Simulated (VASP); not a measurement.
# W (Pm-3n) in VASP: single point with PBEsol

Aim: the single point of W with PBEsol.

All numbers are computed with VASP 6.6.1; they aren't measurements. Logs are shortened: lines on timing, memory, paths and dates and some standing lists are left out, and cuts for length are marked.

## 1. The cell of the first run

The structure is cubic, space group Pm-3n (No. 223). The conventional cell has a = 5.133 Å, b = 5.133 Å, c = 5.133 Å, α = 90.00°, β = 90.00°, γ = 90.00°. Within 3.4 Å of W (site symmetry -4m2) lie 14 W at 2.57 to 3.14 Å. W (site symmetry m-3) has 12 W at 2.87 Å within 3.8 Å.

## 2. Single point, PBEsol

INCAR reads:

```
PREC     = Accurate       # precision mode
ENCUT    = 520            # plane-wave cutoff, eV
EDIFF    = 1E-7           # SCF threshold, eV
ISMEAR   = 0              # smearing method
SIGMA    = 0.05           # smearing width, eV
LREAL    = F              # projectors in reciprocal space
LASPH    = T              # aspherical terms in the spheres
NELM     = 80             # most SCF steps
ALGO     = Normal         # electronic algorithm
ISIF     = 2              # what is computed and relaxed
LWAVE    = F              # write WAVECAR
LCHARG   = F              # write CHGCAR
GGA      = PS             # functional
NBANDS   = 66             # bands
```

KPOINTS reads:

```
Automatic mesh
0
Gamma
  9 9 9
```

POSCAR reads:

```
W
1.0
    5.1333300059      0.0000000000      0.0000000000
    0.0000000000      5.1333300059      0.0000000000
    0.0000000000      0.0000000000      5.1333300059
W
8
Direct
    0.5000000000      0.2500000000      0.0000000000
    0.5000000000      0.7500000000      0.0000000000
    0.7500000000      0.0000000000      0.5000000000
    0.2500000000      0.0000000000      0.5000000000
    0.0000000000      0.5000000000      0.7500000000
    0.0000000000      0.5000000000      0.2500000000
    0.5000000000      0.5000000000      0.5000000000
    0.0000000000      0.0000000000      0.0000000000
```

Potentials or basis: VASP PAW PBE potentials, release 64 (W_sv).

Run with:

```
$ cat potpaw_PBE.64/W_sv/POTCAR > POTCAR
$ mpirun -np 1 vasp_std > vasp.out
```

OUTCAR:

```text
PREC = Accurate
   ENCUT = 520
   EDIFF = 1E-7
   ISMEAR = 0
   LREAL = F
   LASPH = T
   NELM = 80
   ISIF = 2
   GGA = PS

 ion  position               nearest neighbor table
   1  0.500  0.250  0.000-   2 2.57   2 2.57   8 2.87   7 2.87   7 2.87   8 2.87   4 3.14   3 3.14
                             4 3.14   5 3.14   6 3.14   5 3.14   6 3.14   3 3.14
   2  0.500  0.750  0.000-   1 2.57   1 2.57   8 2.87   7 2.87   7 2.87   8 2.87   4 3.14   3 3.14
                             4 3.14   5 3.14   6 3.14   5 3.14   6 3.14   3 3.14
   3  0.750  0.000  0.500-   4 2.57   4 2.57   8 2.87   8 2.87   7 2.87   7 2.87   1 3.14   1 3.14
                             2 3.14   5 3.14   5 3.14   6 3.14   6 3.14   2 3.14
   4  0.250  0.000  0.500-   3 2.57   3 2.57   8 2.87   8 2.87   7 2.87   7 2.87   1 3.14   1 3.14
                             2 3.14   5 3.14   5 3.14   6 3.14   6 3.14   2 3.14
   5  0.000  0.500  0.750-   6 2.57   6 2.57   8 2.87   7 2.87   8 2.87   7 2.87   3 3.14   4 3.14
                             3 3.14   4 3.14   1 3.14   1 3.14   2 3.14   2 3.14
   6  0.000  0.500  0.250-   5 2.57   5 2.57   8 2.87   7 2.87   8 2.87   7 2.87   3 3.14   4 3.14
                             3 3.14   4 3.14   1 3.14   1 3.14   2 3.14   2 3.14
   7  0.500  0.500  0.500-   1 2.87   2 2.87   3 2.87   4 2.87   5 2.87   6 2.87   1 2.87   2 2.87
                             3 2.87   4 2.87   5 2.87   6 2.87
   8  0.000  0.000  0.000-   1 2.87   2 2.87   3 2.87   4 2.87   5 2.87   6 2.87   3 2.87   4 2.87
                             5 2.87   6 2.87   1 2.87   2 2.87

  LATTYP: Found a simple cubic cell.
 ALAT       =     5.1333300059

  Lattice vectors:

 A1 = (   5.1333300059,   0.0000000000,   0.0000000000)
 A2 = (   0.0000000000,   5.1333300059,   0.0000000000)
 A3 = (   0.0000000000,   0.0000000000,   5.1333300059)

Analysis of symmetry for initial positions (statically):
=====================================================================
 Subroutine PRICEL returns:
 Original cell was already a primitive cell.

 Routine SETGRP: Setting up the symmetry group for a
 simple cubic supercell.

 Subroutine GETGRP returns: Found 48 space group operations
 (whereof 24 operations were pure point group operations)
 out of a pool of 48 trial point group operations.

The static configuration has the point symmetry T_h .
 The point group associated with its full space group is O_h .

Analysis of symmetry for dynamics (positions and initial velocities):
=====================================================================
 Subroutine PRICEL returns:
 Original cell was already a primitive cell.

 Routine SETGRP: Setting up the symmetry group for a
 simple cubic supercell.

 Subroutine GETGRP returns: Found 48 space group operations
 (whereof 24 operations were pure point group operations)
 out of a pool of 48 trial point group operations.
[... 127 lines left out ...]
   EMIN   =  10.00;   EMAX   =-10.00  energy-range for DOS
   EFERMI =   0.00;   METHOD = LEGACY
   ISMEAR =     0;   SIGMA  =   0.05  broadening in eV -4-tet -1-fermi 0-gaus
   EFERMI_NEDOS =   21; number of points for ismear=-14 and -15
   IALGO  =     38    algorithm
   IMIX   =      4    mixing-type and parameters
     AMIX     =   0.40;   BMIX     =  1.00
     AMIX_MAG =   1.60;   BMIX_MAG =  1.00
  volume/ion in A,a.u.               =      16.91       114.10
  Fermi-wavevector in a.u.,A,eV,Ry     =   1.537264  2.905007 32.153004  2.363179
  Thomas-Fermi vector in A             =   2.643797
   LORBIT       =      0    0 simple, 1 ext, 2 COOP (PROOUT), +10 PAW based schemes
   GGA     = PS    functional components
   LHFCALC =     F    Hartree Fock is set to
   AEXX    =    0.0000 exact exchange contribution
   IVDW    =     0    specifies the selected vdW correction
   LEPSILON=     F    determine dielectric tensor
   LRPA    =     F    only Hartree local field effects (RPA)
 non-spin polarized calculation
 Gauss-broadening in eV      SIGMA  =   0.05
  energy-cutoff  :      520.00
  volume of cell :      135.27
 maximum number of plane-waves:      3743
 NGX is ok and might be reduce to    40

 number of electron     112.0000028 magnetization

 Free energy of the ion-electron system (eV)
  ---------------------------------------------------
  ext. energy  EPLUGINS =         0.00000000
  ---------------------------------------------------
  free energy    TOTEN  =      -109.25717143 eV

  energy without entropy =     -109.25222366  energy(sigma->0) =     -109.25469755

 E-fermi :  10.1497     XC(G=0): -13.3847

 val. band max:       10.1351641669   @ k =   0.3333   0.1111   0.0000
 cond. band min:      10.1545391484   @ k =   0.2222   0.0000   0.0000
 fundamental gap:      0.0193749815
 Fermi energy:        10.1496516088

 k-point     1 :       0.0000    0.0000    0.0000
  band No.  band energies     occupation
      1     -63.9233      2.00000
      2     -63.8869      2.00000
      3     -63.8869      2.00000
      4     -63.7681      2.00000
      5     -63.7681      2.00000
      6     -63.7681      2.00000
[... 1645 lines left out ...]
     65      12.3667      0.00000
     66      12.9269      0.00000

 [... further k-points ...]

------------------------ aborting loop because EDIFF is reached ----------------------------------------

  FORCE on cell =-STRESS in cart. coord.  units (eV):
  Direction    XX          YY          ZZ          XY          YZ          ZX
  --------------------------------------------------------------------------------------
  -------------------------------------------------------------------------------------
  Total      -13.5743950    -13.5743950    -13.5743950      0.0000000      0.0000000     -0.0000000
  in kB     -160.7805501   -160.7805501   -160.7805501      0.0000000      0.0000000     -0.0000000
  external PRESSURE =    -160.7805501 kB  Pullay stress =       0.0000000 kB

 VOLUME and BASIS-vectors are now :
 -----------------------------------------------------------------------------
  energy-cutoff  :      520.00
  volume of cell :      135.27
      direct lattice vectors                 reciprocal lattice vectors
     5.133330006  0.000000000  0.000000000     0.194805321  0.000000000  0.000000000
     0.000000000  5.133330006  0.000000000     0.000000000  0.194805321  0.000000000
     0.000000000  0.000000000  5.133330006     0.000000000  0.000000000  0.194805321

 POSITION                                       TOTAL-FORCE (eV/Angst)
 -----------------------------------------------------------------------------------
      2.56667      1.28333      0.00000         0.000000      0.000000      0.000000
      2.56667      3.85000      0.00000        -0.000000     -0.000000     -0.000000
      3.85000      0.00000      2.56667        -0.000000      0.000000     -0.000000
      1.28333      0.00000      2.56667         0.000000     -0.000000     -0.000000
      0.00000      2.56667      3.85000        -0.000000      0.000000     -0.000000
      0.00000      2.56667      1.28333         0.000000      0.000000      0.000000
      2.56667      2.56667      2.56667        -0.000000     -0.000000      0.000000
      0.00000      0.00000      0.00000        -0.000000     -0.000000      0.000000
 -----------------------------------------------------------------------------------
    total drift:                               -0.000000     -0.000000      0.000000

  FREE ENERGIE OF THE ION-ELECTRON SYSTEM (eV)
  ---------------------------------------------------
  free  energy   TOTEN  =      -109.2571714312 eV

  energy  without entropy=     -109.2522236599  energy(sigma->0) =     -109.25469755
```

OSZICAR:

```text
N       E                     dE             d eps       ncg     rms          rms(c)
DAV:   1     0.158861347175E+04    0.15886E+04   -0.63432E+04  4620   0.199E+03
DAV:   2     0.243652579512E+01   -0.15862E+04   -0.15489E+04  4636   0.653E+02
DAV:   3    -0.109805627709E+03   -0.11224E+03   -0.10460E+03  5294   0.154E+02
DAV:   4    -0.115087284790E+03   -0.52817E+01   -0.50437E+01  5536   0.283E+01
DAV:   5    -0.115249498867E+03   -0.16221E+00   -0.16090E+00  5520   0.478E+00    0.555E+01
DAV:   6    -0.110509170778E+03    0.47403E+01   -0.73727E+00  5418   0.157E+01    0.209E+01
DAV:   7    -0.109353791397E+03    0.11554E+01   -0.38630E+00  5416   0.110E+01    0.218E+00
DAV:   8    -0.109286573928E+03    0.67217E-01   -0.41598E-01  5892   0.501E+00    0.130E+00
DAV:   9    -0.109257715532E+03    0.28858E-01   -0.59870E-02  5688   0.162E+00    0.330E-01
DAV:  10    -0.109257171099E+03    0.54443E-03   -0.57853E-03  5788   0.535E-01    0.125E-01
DAV:  11    -0.109257179651E+03   -0.85522E-05   -0.29178E-04  5488   0.888E-02    0.302E-02
DAV:  12    -0.109257173773E+03    0.58779E-05   -0.21754E-05  5736   0.242E-02    0.978E-03
DAV:  13    -0.109257171962E+03    0.18112E-05   -0.32207E-06  5792   0.128E-02    0.531E-03
DAV:  14    -0.109257171268E+03    0.69385E-06   -0.19585E-07  3584   0.301E-03    0.181E-03
DAV:  15    -0.109257171428E+03   -0.16017E-06   -0.25645E-08  3192   0.114E-03    0.672E-04
DAV:  16    -0.109257171431E+03   -0.31014E-08   -0.75536E-09  3024   0.586E-04
   1 F= -.10925717E+03 E0= -.10925470E+03  d E =-.494777E-02
```

stdout:

```text
POSCAR found type information on POSCAR W
 POSCAR found :  1 types and       8 ions
 scaLAPACK will be used
 -----------------------------------------------------------------------------
|                                                                             |
|                                                                             |
|     You enforced a specific xc type in the INCAR file but a different       |
|     I HOPE YOU KNOW WHAT YOU ARE DOING!                                     |
|                                                                             |
 -----------------------------------------------------------------------------

 LDA part: xc-table for (Slater+PW92), standard interpolation
 POSCAR, INCAR and KPOINTS ok, starting setup
 FFT: planning ... GRIDC
 FFT: planning ... GRID_SOFT
 FFT: planning ... GRID
 WAVECAR not read
 entering main loop
```

Run time: 12 min. Hardware: 1 thread of AMD EPYC 7R43 (Zen 3), shared host; peak memory 0.33 GiB.

Results:

```yaml
Free_energy: -109.2572 eV
Pressure: -16.1 GPa
Band_gap_on_the_k_mesh: zero (bands 56 and 57 overlap by 0.67 eV)
```

Caveat: the cell stands under tension; the PAW data sets were made with another functional, which shifts forces and pressure a little; spin-orbit coupling is left out, which moves the levels of the heavy elements.
